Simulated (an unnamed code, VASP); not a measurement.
# SnO2 in VASP and in the unnamed code

```
Sn O
1.0
     1.56214    0.90190    4.78149
    -1.56214    0.90190    4.78149
     0.00000   -1.80381    4.78149
Sn O
1 2
Direct
  0.50000 0.50000 0.50000
  0.24227 0.24227 0.24227
  0.75773 0.75773 0.75773
```

Alike in both runs: task single point; functional PBE; k mesh 12 × 12 × 12; occupations gaussian, width 0.02 eV; no spin polarisation.

|  | VASP | unnamed code |
| --- | --- | --- |
| version | VASP 6.6.1 | unnamed code |
| potentials or method | VASP PAW PBE potentials, release 64 (Sn_d, O_h) | scalar-relativistic, plane waves, PAW |
| plane-wave cutoff (eV) | 1340 | 420 |
| valence electrons in the cell | 26 | 26 |

The unnamed code gave:

```
gap on the k mesh at the Fermi level (eV)                     : 2.37
least direct gap on the mesh (eV)                             : 2.46
pressure (GPa)                                                : 6.7
traceless stress, the component that is largest in VASP (GPa) : -9.10
rms of the force components (eV/Å)                            : 0.221
```

Which values does VASP return?

gap on the k mesh at the Fermi level (eV): 2.37; least direct gap on the mesh (eV): 2.46; pressure (GPa): 7.0; traceless stress, the component that is largest in VASP (GPa): -9.20; rms of the force components (eV/Å): 0.193.

Atom by atom the forces differ by 0.028 eV/Å (rms over components). With one functional, cell and mesh, what is left measures potentials, basis and numerics.

How long it took:

- unnamed code: 15 s of wall time on 1 thread (processor not recorded), started by `dft run input.yaml --threads 1 --pin off --max-ram 1331MiB --backend cpu --events-out ev --progress --plain --runs-dir out`.

Each run was timed once on a shared host, so it is rough. A time includes anything else that the run computed. The unnamed code was a development build.
